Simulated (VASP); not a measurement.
Wanted: the native input for a VASP 6.6.1 run.

* Task: single point
* Functional: PBEsol
* Potentials or basis: VASP PAW PBE potentials, release 64 (K_sv, I)
* Cutoff: 520 eV
* k mesh: 6 × 6 × 6
* Occupations: gaussian, width 0.05 eV
* Spin: no spin polarisation
* Dipole correction: no
* Further INCAR settings: ALGO = Normal; EDIFF = 1e-07; NBANDS = 15

The structure of KI lies in POSCAR:

```
KI
1.0
    4.1195487936      0.0000000000      0.0000000000
    0.0000000000      4.1195487936      0.0000000000
    0.0000000000      0.0000000000      4.4628445264
K I
1 1
Direct
    0.0000000000      0.0000000000      0.0000000000
    0.5000000000      0.5000000000      0.5000000000
```

This cell differs from its parent crystal: strain -0.040 along x and y, +0.040 along z.

These files were run (other wordings do the same):

INCAR

```
SYSTEM = KI
ALGO = Normal
EDIFF = 1E-7
ENCUT = 520
GGA = PS
ISIF = 2
ISMEAR = 0
LASPH = .True.
LCHARG = .True.
LELF = .True.
LREAL = .False.
LVHAR = .True.
LWAVE = .False.
NBANDS = 15
NELM = 80
PREC = Accurate
SIGMA = 0.05
```

KPOINTS

```
k-points
0
Gamma
  6 6 6
  0 0 0
```

Potentials or basis: VASP PAW PBE potentials, release 64 (K_sv, I).

Run with:

```sh
$ cat potpaw_PBE.64/K_sv/POTCAR potpaw_PBE.64/I/POTCAR > POTCAR
$ mpirun -np 1 vasp_std > vasp.out
```

Results of the run:

```json
{
  "Pressure": "0.1 GPa",
  "Band gap on the k mesh": "3.01 eV (least direct gap 3.37 eV)"
}
```

Caveat: the cell differs from its parent crystal (strain -0.040 along x and y, +0.040 along z); the PAW data sets were made with another functional, which shifts forces and pressure a little; spin-orbit coupling is left out, which moves the levels of the heavy elements.

It took 32 s on 1 thread of Intel(R) Xeon(R) Platinum 8259CL CPU @ 2.50GHz (Skylake/Cascade Lake), on a shared host, peak memory 0.2 GiB.
